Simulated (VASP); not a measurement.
Wanted: the native input for a VASP 6.6.1 run.

* Task: electric field gradients
* Functional: PBEsol
* Potentials or basis: VASP PAW PBE potentials, release 64 (O)
* Cutoff: 520 eV
* k mesh: 10 × 10 × 10
* Occupations: fermi-dirac, width 0.02 eV
* Spin: no spin polarisation
* Dipole correction: no
* Further INCAR settings: ALGO = Normal; EDIFF = 1e-08; NBANDS = 13

The structure of O lies in POSCAR:

```
O
1.0
    1.4233490221      0.8217709410      3.4423830000
   -1.4233490221      0.8217709410      3.4423830000
    0.0000000000     -1.6435418821      3.4423830000
O
2
Direct
    0.0577000000      0.0577000000      0.0577000000
    0.9423000000      0.9423000000      0.9423000000
```

This cell differs from its parent crystal: zz strain of +1 %.

The input as run:

INCAR

```
SYSTEM = O
ALGO = Normal ; EDIFF = 1E-8
ENCUT = 520 ; GGA = PS
GGA_COMPAT = .FALSE. ; ISIF = 2
ISMEAR = -1 ; LASPH = .TRUE.
LCHARG = .FALSE. ; LEFG = .TRUE.
LREAL = .FALSE. ; LWAVE = .FALSE.
NBANDS = 13 ; NELM = 120
PREC = Accurate ; SIGMA = 0.02
```

KPOINTS

```
k-points
0
G
  10 10 10
  0 0 0
```

Potentials or basis: VASP PAW PBE potentials, release 64 (O).

Launch:

```bash
$ cat potpaw_PBE.64/O/POTCAR > POTCAR
$ mpirun -np 1 vasp_std > vasp.out
```

Results of the run:

| Item | Value |
| --- | --- |
| Pressure | 2.7 GPa |
| Largest force | 2.771 eV/Å |
| Band gap on the k mesh | zero (bands 6 and 7 overlap by 1.31 eV) |
| Largest electric field gradient by atom | O +119.3 V/Å² |

Caveat: the cell differs from its parent crystal (zz strain of +1 %); the standard files for N, O and F lose accuracy on very short bonds; spin is off for a triplet molecule; the stress differs along the axes, from -9 to 26 GPa; this functional lacks dispersion, which holds the molecules together, so the pressure and a relaxed volume are unreliable; without QUAD_EFG the Cq values of the log hold for a quadrupole moment of 1 mb, not for the nuclei; the PAW data sets were made with another functional, which shifts forces and pressure a little.

It took 30 s on 1 thread of Intel Xeon 8481C (shared host), peak memory 0.16 GiB.
